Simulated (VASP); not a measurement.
Write the native input for VASP 6.6.1 that does the following.

```
Task                   : single point
Functional             : LDA
Potentials or basis    : VASP PAW LDA potentials, release 64 (Ru_sv)
Cutoff                 : 560 eV
k mesh                 : 9 × 6 × 15
Occupations            : gaussian, width 0.1 eV
Spin                   : no spin polarisation
Dipole correction      : no
Further INCAR settings : ALGO = Normal; EDIFF = 1e-06; NBANDS = 40
```

The structure of Ru lies in POSCAR:

```
Ru
1.0
    3.9621891213      0.0000000000      0.0000000000
    0.0000000000      5.6033814753      0.0011437542
    0.0000000000      1.4013231305      2.3385930335
Ru
4
Direct
    0.2500000000      0.1657551117      0.3364385049
    0.2500000000      0.6657551117      0.3364385049
    0.7500000000      0.3342448883      0.6635614951
    0.7500000000      0.8342448883      0.6635614951
```

One way to write it, as run:

INCAR

```
ALGO     = Normal         # electronic algorithm
EDIFF    = 1E-6           # SCF threshold, eV
ENCUT    = 560            # plane-wave cutoff, eV
GGA_COMPAT= F            
ISIF     = 2              # what is computed and relaxed
ISMEAR   = 0              # smearing method
LASPH    = T              # aspherical terms in the spheres
LCHARG   = F              # write CHGCAR
LREAL    = F              # projectors in reciprocal space
LWAVE    = F              # write WAVECAR
NBANDS   = 40             # bands
NELM     = 120            # most SCF steps
PREC     = Accurate       # precision mode
SIGMA    = 0.1            # smearing width, eV
```

KPOINTS

```
k-points
0
Gamma
  9 6 15
```

Potentials or basis: VASP PAW LDA potentials, release 64 (Ru_sv).

Run with:

```sh
$ cat potpaw_LDA.64/Ru_sv/POTCAR > POTCAR
$ mpirun -np 1 vasp_std > vasp.out
```

Results of the run:

The pressure is 8.6 GPa. The band gap on the k mesh is zero (bands 32 and 33 overlap by 2.12 eV).

Caveat: the stress differs along the axes, from -12 to 37 GPa.

Wall time 5.5 min on 1 thread of Intel(R) Xeon(R) Platinum 8375C CPU @ 2.90GHz (Ice Lake), with other jobs on the host, peak memory 0.43 GiB.
